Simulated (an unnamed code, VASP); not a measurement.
**One calculation of WSe2, two programs**

```
W Se
1.0
     3.29000    0.00000    0.00000
    -1.64500    2.84922    0.00000
     0.00000    0.00000   12.97000
W Se
2 4
Direct
  0.33333 0.66667 0.25000
  0.66667 0.33333 0.75000
  0.33333 0.66667 0.62100
  0.66667 0.33333 0.12100
  0.33333 0.66667 0.87900
  0.66667 0.33333 0.37900
```

Alike in both runs: task single point; functional PBEsol; k mesh 8 × 8 × 2; occupations fermi-dirac, width 0.1 eV; collinear spin; Hubbard terms W d U = 6.2 eV.

|  | VASP | unnamed code |
| --- | --- | --- |
| version | VASP 6.6.1 | unnamed code |
| potentials or method | VASP PAW PBE potentials, release 64 (W_sv, Se) | PAW, plane waves, scalar-relativistic |
| plane-wave cutoff (eV) | 520 | 420 |
| valence electrons in the cell | 52 | 92 |

|  | VASP | unnamed code | unnamed code less VASP |
| --- | --- | --- | --- |
| pressure (GPa) | 3.5 | -0.9 | -4.42 |
| traceless stress, the component that is largest in VASP (GPa) | 1.39 | 0.16 | -1.226 |
| rms of the force components (eV/Å) | 0.226 | 0.064 | -0.1624 |
| net moment per atom (μB) | 0.00 | 0.00 | 0.000 |

VASP's potentials were made for PBE, not for PBEsol. The programs project onto different local orbitals, so the same U acts differently, and such runs can settle in different states. Atom by atom the forces differ by 0.290 eV/Å (rms over components). VASP's potentials hold 52 valence electrons a cell and the unnamed code's 92, so a difference there can come from the potentials and not from the codes. The unnamed code's warnings: seeded moment not kept.

Neither program's run includes spin-orbit coupling.
